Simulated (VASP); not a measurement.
**TaGePd: single point with PBE**

The system is TaGePd.

```
Ge Pd Ta
1.0
     3.36920    5.83563    0.00000
    -3.36920    5.83563    0.00000
     0.00000    0.00000    3.63056
Ge Pd Ta
3 3 3
Direct
  0.34148 0.33098 0.00412
  0.66477 0.66744 0.99226
  0.99440 0.00801 0.49212
  0.26034 0.73769 0.00379
  0.74151 0.99905 0.99429
  0.00001 0.25834 0.99066
  0.59299 0.40748 0.50396
  0.40617 0.00563 0.50329
  0.99949 0.58720 0.50400
```

| Property | Result |
| --- | --- |
| Program | VASP 6.6.1 |
| Task | single point |
| Functional | PBE |
| Potentials or basis | VASP PAW PBE potentials, release 64 (Ge_d, Pd, Ta_pv) |
| Cutoff | 520 eV |
| k mesh | 3 × 3 × 4 |
| Occupations | fermi-dirac, width 0.1 eV |
| Spin | no spin polarisation |

```json
{
  "Pressure": "3.3 GPa",
  "Largest force": "0.663 eV/Å"
}
```

Forces in eV/Å, atoms in the order of the input:
```
Ge  -0.397 -0.352 -0.003
Ge   0.006  0.101  0.448
Ge   0.601 -0.198  0.199
Pd  -0.151  0.050 -0.093
Pd   0.142 -0.227  0.064
Pd  -0.122  0.451  0.164
Ta  -0.070  0.114 -0.247
Ta   0.050 -0.198 -0.240
Ta  -0.058  0.258 -0.292
```

Stress tensor (GPa, compression positive):
```
 0.54 -0.11 -0.13
-0.11  0.46  0.04
-0.13  0.04  8.81
```

Levels at points of the mesh, in eV from the Fermi level:
| k point | band 49 | band 50 | band 51 | band 52 | band 53 | band 54 | band 55 | band 56 |
| --- | --- | --- | --- | --- | --- | --- | --- | --- |
| (0.00, 0.00, 0.00) | -1.11 | -0.98 | -0.40 | -0.33 | -0.30 | 0.04 | 0.11 | 0.92 |
| (0.00, 0.00, 0.50) | -2.14 | -1.90 | -1.81 | 0.09 | 0.13 | 0.19 | 0.26 | 0.81 |

Run time: 4.5 min on 1 thread of Intel Xeon 6975P-C, on a shared host, peak memory 0.34 GiB.

Caveat: the k points lie up to 0.43 Å⁻¹ apart; spin-orbit coupling is left out, which moves the levels of the heavy elements.
